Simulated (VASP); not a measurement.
Cs, 1 atom in the cell. Symmetry: I4/mmm, No. 139, tetragonal system. The conventional cell has a = 5.712 Å, b = 5.712 Å, c = 8.510 Å, α = 90.00°, β = 90.00°, γ = 90.00°. 

```yaml
Program: VASP 6.6.1
Task: single point
Functional: PBE
Potentials_or_basis: VASP PAW PBE potentials, release 64 (Cs_sv)
Cutoff: 500 eV
k_mesh: 6 × 6 × 6
Occupations: fermi-dirac, width 0.1 eV
Spin: no spin polarisation
Dipole_correction: no
Further_INCAR_settings: ALGO = Normal; EDIFF = 1e-06; NBANDS = 10
```

Potentials or basis: VASP PAW PBE potentials, release 64 (Cs_sv).

The run is started by

```console
$ cat potpaw_PBE.64/Cs_sv/POTCAR > POTCAR
$ mpirun -np 1 vasp_std > vasp.out
```

Hardware: 1 thread of AMD EPYC 7R13 Processor (Zen 3), with other jobs on the host.

**Question.** How long does it take, and how much memory?

**Answer.** Run time: 43 s on 1 thread of AMD EPYC 7R13 Processor (Zen 3) (shared host), peak memory 0.27 GiB. Counts: scf iterations 10, k points 30.
